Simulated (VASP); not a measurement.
# CuSi16 (a cell with a defect) in VASP: relaxation of the atoms with PBE+D3(BJ)

Aim: the relaxation of the atoms of CuSi16 (a cell with a defect) with PBE+D3(BJ).

All numbers are computed with VASP 6.6.1; they aren't measurements. Logs are shortened: lines on timing, memory, paths and dates and some standing lists are left out, and cuts for length are marked.

### Step 1. The cell of the first run

The cell holds a defect, 17 atoms: a = 7.679 Å, b = 7.679 Å, c = 7.679 Å, α = 60.00°, β = 60.00°, γ = 60.00°.

### Step 2. Relaxation of the atoms, PBE+D3(BJ), collinear spin

INCAR

```
SYSTEM = CuSi16
ALGO = Normal ; EDIFF = 1E-6
EDIFFG = -0.08 ; ENCUT = 520
GGA = PE ; IBRION = 2
ISIF = 2 ; ISMEAR = -1
ISPIN = 2 ; IVDW = 12
KPAR = 2 ; LASPH = .True.
LCHARG = .False. ; LMAXMIX = 4
LORBIT = 11 ; LREAL = Auto
LWAVE = .False. ; MAGMOM = 0 0 0 0 0 0 0 0 0 0 0 0 0 0 0 0 1
NELM = 150 ; NSW = 45
PREC = Accurate ; SIGMA = 0.02
```

KPOINTS

```
k-points
0
Gamma
  2 2 2
  0 0 0
```

POSCAR

```
CuSi16
1.0
    0.0000000000      5.4300000000      5.4300000000
    5.4300000000      0.0000000000      5.4300000000
    5.4300000000      5.4300000000      0.0000000000
Si Cu
16 1
Direct
    0.0000000000      0.0000000000      0.0000000000
    0.1250000000      0.1250000000      0.1250000000
    0.0000000000      0.0000000000      0.5000000000
    0.1250000000      0.1250000000      0.6250000000
    0.0000000000      0.5000000000      0.0000000000
    0.1250000000      0.6250000000      0.1250000000
    0.0000000000      0.5000000000      0.5000000000
    0.1250000000      0.6250000000      0.6250000000
    0.5000000000      0.0000000000      0.0000000000
    0.6250000000      0.1250000000      0.1250000000
    0.5000000000      0.0000000000      0.5000000000
    0.6250000000      0.1250000000      0.6250000000
    0.5000000000      0.5000000000      0.0000000000
    0.6250000000      0.6250000000      0.1250000000
    0.5000000000      0.5000000000      0.5000000000
    0.6250000000      0.6250000000      0.6250000000
    0.8687287000      0.8693185000      0.8805669000
```

Potentials or basis: VASP PAW PBE potentials, release 64 (Si, Cu).

Launch:

```bash
$ cat potpaw_PBE.64/Si/POTCAR potpaw_PBE.64/Cu/POTCAR > POTCAR
$ mpirun -np 4 vasp_std > vasp.out
```

OUTCAR:

```text
SYSTEM = CuSi16
   EDIFF = 1E-6
   EDIFFG = -0.08
   ENCUT = 520
   GGA = PE
   IBRION = 2
   ISIF = 2
   ISMEAR = -1
   ISPIN = 2
   IVDW = 12
   LASPH = .True.
   LORBIT = 11
   LREAL = Auto
   NELM = 150
   NSW = 45
   PREC = Accurate
 IVDW          = 12

 ion  position               nearest neighbor table
   1  0.000  0.000  0.000-   2 2.35   4 2.35   6 2.35  10 2.35  17 2.39
   2  0.125  0.125  0.125-   1 2.35   3 2.35   5 2.35   9 2.35
   3  0.000  0.000  0.500-   2 2.35   4 2.35   8 2.35  12 2.35  17 2.39
   4  0.125  0.125  0.625-   1 2.35   3 2.35   7 2.35  11 2.35  17 2.78
   5  0.000  0.500  0.000-  17 2.32   6 2.35   8 2.35  14 2.35   2 2.35
   6  0.125  0.625  0.125-   1 2.35   5 2.35   7 2.35  13 2.35  17 2.72
   7  0.000  0.500  0.500-   4 2.35   6 2.35   8 2.35  16 2.35
   8  0.125  0.625  0.625-   3 2.35   5 2.35   7 2.35  15 2.35  17 2.72
   9  0.500  0.000  0.000-  17 2.31  10 2.35  12 2.35  14 2.35   2 2.35
  10  0.625  0.125  0.125-   1 2.35   9 2.35  11 2.35  13 2.35  17 2.72
  11  0.500  0.000  0.500-   4 2.35  10 2.35  12 2.35  16 2.35
  12  0.625  0.125  0.625-   3 2.35   9 2.35  11 2.35  15 2.35  17 2.71
  13  0.500  0.500  0.000-   6 2.35  10 2.35  14 2.35  16 2.35
  14  0.625  0.625  0.125-   5 2.35   9 2.35  13 2.35  15 2.35  17 2.65
  15  0.500  0.500  0.500-   8 2.35  12 2.35  14 2.35  16 2.35
  16  0.625  0.625  0.625-   7 2.35  11 2.35  13 2.35  15 2.35
  17  0.869  0.869  0.881-   9 2.31   5 2.32   3 2.39   1 2.39  14 2.65  12 2.71   8 2.72  10 2.72
                             6 2.72   4 2.78

  LATTYP: Found a face centered cubic cell.
 ALAT       =    10.8600000000

  Lattice vectors:

 A1 = (   0.0000000000,   5.4300000000,   5.4300000000)
 A2 = (   5.4300000000,   0.0000000000,   5.4300000000)
 A3 = (   5.4300000000,   5.4300000000,   0.0000000000)

Analysis of symmetry for initial positions (statically):
=====================================================================
 Subroutine PRICEL returns:
 Original cell was already a primitive cell.

 Routine SETGRP: Setting up the symmetry group for a
 face centered cubic supercell.

 Subroutine GETGRP returns: Found  1 space group operations
 (whereof  1 operations were pure point group operations)
 out of a pool of 48 trial point group operations.

The static configuration has the point symmetry C_1 .

Analysis of symmetry for dynamics (positions and initial velocities):
=====================================================================
 Subroutine PRICEL returns:
 Original cell was already a primitive cell.

 Routine SETGRP: Setting up the symmetry group for a
 face centered cubic supercell.

[... 141 lines left out ...]
   PSTRESS=    0.0 pullay stress
   NELECT =      75.0000    total number of electrons
   NUPDOWN=      -1.0000    fix difference up-down
   EMIN   =  10.00;   EMAX   =-10.00  energy-range for DOS
   EFERMI =   0.00;   METHOD = LEGACY
   ISMEAR =    -1;   SIGMA  =   0.02  broadening in eV -4-tet -1-fermi 0-gaus
   EFERMI_NEDOS =   21; number of points for ismear=-14 and -15
   IALGO  =     38    algorithm
   IMIX   =      4    mixing-type and parameters
     AMIX     =   0.40;   BMIX     =  1.00
     AMIX_MAG =   1.60;   BMIX_MAG =  1.00
  volume/ion in A,a.u.               =      18.84       127.11
  Fermi-wavevector in a.u.,A,eV,Ry     =   1.009142  1.907001 13.855720  1.018367
  Thomas-Fermi vector in A             =   2.142052
   LORBIT       =     11    0 simple, 1 ext, 2 COOP (PROOUT), +10 PAW based schemes
   GGA     = PE    functional components
   LHFCALC =     F    Hartree Fock is set to
   AEXX    =    0.0000 exact exchange contribution
   IVDW    =    12    specifies the selected vdW correction
   LEPSILON=     F    determine dielectric tensor
   LRPA    =     F    only Hartree local field effects (RPA)
 conjugate gradient relaxation of ions
 spin polarized calculation
  energy-cutoff  :      520.00
  volume of cell :      320.21
 maximum number of plane-waves:      8646
 NGX is ok and might be reduce to    60

--------------------------------------- Ionic step        1  -------------------------------------------

 number of electron      75.0000002 magnetization       0.0216469

 Free energy of the ion-electron system (eV)
  ---------------------------------------------------
  ext. energy  EPLUGINS =         0.00000000
  ---------------------------------------------------
  free energy    TOTEN  =       -87.39299443 eV

  energy without entropy =      -87.38141991  energy(sigma->0) =      -87.38720717

------------------------ aborting loop because EDIFF is reached ----------------------------------------

 Edisp (eV)   -5.66932

 E8    (eV) :    -2.3512
[... 266 lines left out ...]
--------------------------------------- Ionic step        6  -------------------------------------------

 number of electron      74.9999996 magnetization       0.0632914

 Free energy of the ion-electron system (eV)
  ---------------------------------------------------
  ext. energy  EPLUGINS =         0.00000000
  ---------------------------------------------------
  free energy    TOTEN  =       -87.45538663 eV

  energy without entropy =      -87.43720049  energy(sigma->0) =      -87.44629356

 E-fermi :   6.9035     XC(G=0):  -9.6648

 val. band max:        6.8979249422   @ k =   0.5000   0.0000   0.0000
 cond. band min:       6.9400359898   @ k =   0.0000   0.0000   0.0000
 fundamental gap:      0.0421110477
 Fermi energy:         6.9035251504

 spin component 1

 k-point     1 :       0.0000    0.0000    0.0000
  band No.  band energies     occupation
      1      -5.9319      1.00000
      2      -3.5429      1.00000
      3      -3.5414      1.00000
      4      -3.5353      1.00000
      5      -3.5231      1.00000
      6      -2.0210      1.00000
[... 397 lines left out ...]
     47      10.4680      0.00000
     48      10.4696      0.00000
 Fermi energy:         6.9035251504

 spin component 2

 k-point     1 :       0.0000    0.0000    0.0000
  band No.  band energies     occupation
      1      -5.9277      1.00000
      2      -3.5399      1.00000
      3      -3.5383      1.00000
      4      -3.5322      1.00000
      5      -3.5194      1.00000
      6      -2.0131      1.00000
[... 445 lines left out ...]
  FREE ENERGIE OF THE ION-ELECTRON SYSTEM (eV)
  ---------------------------------------------------
  free  energy   TOTEN  =       -93.1242465273 eV

  energy  without entropy=      -93.1060603868  energy(sigma->0) =      -93.11515346

 reached required accuracy - stopping structural energy minimisation

 total charge

# of ion       s       p       d       tot
------------------------------------------
    1        0.732   0.968   0.000   1.700
    2        0.777   0.948   0.000   1.725
    3        0.732   0.968   0.000   1.700
    4        0.737   0.949   0.000   1.686
    5        0.733   0.969   0.000   1.701
    6        0.736   0.949   0.000   1.685
[... 9 lines left out ...]
   16        0.740   0.962   0.000   1.701
   17        0.484   0.399   9.221  10.104
--------------------------------------------------
tot         12.311  15.695   9.221  37.226

 magnetization (x)

# of ion       s       p       d       tot
------------------------------------------
    1        0.001   0.000   0.000   0.001
    2        0.003   0.003   0.000   0.006
    3        0.001   0.000   0.000   0.001
    4        0.000   0.000   0.000   0.000
    5        0.001   0.000   0.000   0.001
    6        0.000   0.000   0.000   0.000
[... 9 lines left out ...]
   16        0.000  -0.000   0.000   0.000
   17        0.007   0.001  -0.000   0.008
--------------------------------------------------
tot          0.015   0.006  -0.000   0.021
```

Run time: 4.2 min. Hardware: 4 MPI ranks of AMD EPYC 9R45 (Zen 5), shared host; peak memory 0.48 GiB.

Results:

```
Free energy                                           : -93.1242 eV
Energy gained by relaxing                             : 3.6 meV/atom
Ionic steps                                           : 6
Pressure after relaxing                               : 1.4 GPa
Largest force after relaxing                          : 0.058 eV/Å
Net moment                                            : 0.06 μB per cell
Valence electrons inside the program's atomic spheres : Si 1.70, 1.73, 1.69, 1.68 (each value once); Cu 10.10
Dispersion energy per atom                            : -0.333 eV
```

Forces on the atoms (eV/Å):
```
Si  -0.017 -0.018 -0.023
Si  -0.001  0.000 -0.006
Si   0.016  0.015 -0.021
Si   0.000  0.000  0.002
Si  -0.006  0.005 -0.015
Si  -0.004  0.002  0.001
Si  -0.007  0.008  0.012
Si  -0.002  0.004  0.002
Si   0.007 -0.008 -0.016
Si   0.002 -0.004  0.001
Si   0.007 -0.007  0.012
Si   0.004 -0.002  0.001
Si   0.009  0.009 -0.002
Si   0.000  0.000 -0.001
Si  -0.009 -0.009 -0.002
Si   0.000  0.000 -0.001
Cu   0.000  0.003  0.058
```

Stress tensor (GPa, compression positive):
```
 1.41 -0.14 -0.01
-0.14  1.41  0.00
-0.01  0.00  1.42
```

The path:
| step | energy change (eV) | largest force (eV/Å) | pressure (GPa) |
| --- | --- | --- | --- |
| 1 | 0.0000 | 0.8939 | 1.85 |
| 2 | -0.0596 | 0.1460 | 1.45 |
| 3 | -0.0596 | 0.1507 | 1.44 |
| 4 | -0.0610 | 0.0899 | 1.42 |
| 5 | -0.0611 | 0.0917 | 1.43 |
| 6 | -0.0619 | 0.0578 | 1.41 |

Final structure:
```cif
data_structure
_symmetry_space_group_name_H-M 'P 1'
_symmetry_Int_Tables_number 1
_cell_length_a 7.6792
_cell_length_b 7.6792
_cell_length_c 7.6792
_cell_angle_alpha 60.000
_cell_angle_beta 60.000
_cell_angle_gamma 60.000
_cell_volume 320.21
loop_
_atom_site_label
_atom_site_type_symbol
_atom_site_fract_x
_atom_site_fract_y
_atom_site_fract_z
_atom_site_occupancy
Si1 Si 0.00155 0.00154 0.00128 1
Si2 Si 0.12392 0.12403 0.12596 1
Si3 Si 0.00162 0.00161 0.49545 1
Si4 Si 0.12596 0.12595 0.62402 1
Si5 Si 0.00257 0.49298 0.00224 1
Si6 Si 0.12589 0.62386 0.12576 1
Si7 Si 0.99927 0.50037 0.50019 1
Si8 Si 0.12589 0.62389 0.62448 1
Si9 Si 0.49285 0.00261 0.00229 1
Si10 Si 0.62385 0.12588 0.12576 1
Si11 Si 0.50037 0.99927 0.50019 1
Si12 Si 0.62388 0.12588 0.62449 1
Si13 Si 0.50030 0.50029 0.99920 1
Si14 Si 0.62422 0.62426 0.12577 1
Si15 Si 0.50030 0.50029 0.50021 1
Si16 Si 0.62507 0.62507 0.62494 1
Cu1 Cu 0.87122 0.87154 0.87833 1
```

Levels at points of the mesh, in eV from the Fermi level:
Spin up:
| k point | band 36 | band 37 | band 38 | band 39 | band 40 | band 41 |
| --- | --- | --- | --- | --- | --- | --- |
| (0.00, 0.00, 0.00) | -0.65 | -0.64 | -0.63 | 0.04 | 0.04 | 0.06 |
| (0.50, 0.00, 0.00) | -1.22 | -1.21 | -0.02 | 0.57 | 0.81 | 0.82 |
| (0.00, 0.50, 0.00) | -1.22 | -1.21 | -0.02 | 0.57 | 0.81 | 0.82 |
| (0.00, 0.00, 0.50) | -1.21 | -1.20 | -0.02 | 0.57 | 0.81 | 0.82 |
| (0.50, 0.50, 0.50) | -1.21 | -1.20 | -0.02 | 0.57 | 0.81 | 0.82 |
| (0.50, 0.50, 0.00) | -1.99 | -1.42 | 0.12 | 0.54 | 1.51 | 1.53 |
| (0.00, 0.50, 0.50) | -1.99 | -1.42 | 0.12 | 0.54 | 1.51 | 1.53 |
| (0.50, 0.00, 0.50) | -1.99 | -1.42 | 0.12 | 0.54 | 1.51 | 1.53 |
Spin down:
```csv
k point,band 34,band 35,band 36,band 37,band 38,band 39,band 40,band 41,band 42,band 43
"(0.00, 0.00, 0.00)",-1.34,-1.14,-0.65,-0.64,-0.63,0.04,0.04,0.07,0.08,0.09
"(0.50, 0.00, 0.00)",-1.43,-1.43,-1.22,-1.21,-0.01,0.58,0.82,0.82,0.87,0.87
"(0.00, 0.50, 0.00)",-1.43,-1.43,-1.22,-1.21,-0.01,0.58,0.82,0.82,0.87,0.87
"(0.00, 0.00, 0.50)",-1.43,-1.43,-1.21,-1.20,-0.01,0.57,0.82,0.82,0.87,0.88
"(0.50, 0.50, 0.50)",-1.43,-1.43,-1.20,-1.20,-0.01,0.57,0.82,0.82,0.87,0.88
"(0.50, 0.50, 0.00)",-2.01,-2.00,-1.99,-1.42,0.13,0.54,1.52,1.54,1.54,1.54
"(0.00, 0.50, 0.50)",-2.01,-2.01,-1.99,-1.42,0.13,0.54,1.52,1.54,1.54,1.55
"(0.50, 0.00, 0.50)",-2.01,-2.01,-1.99,-1.42,0.13,0.54,1.52,1.54,1.54,1.55
```

Caveat: the k points lie up to 0.50 Å⁻¹ apart; the relaxation stopped at a loose force limit of 0.08 eV/Å, so its end isn't a converged minimum.
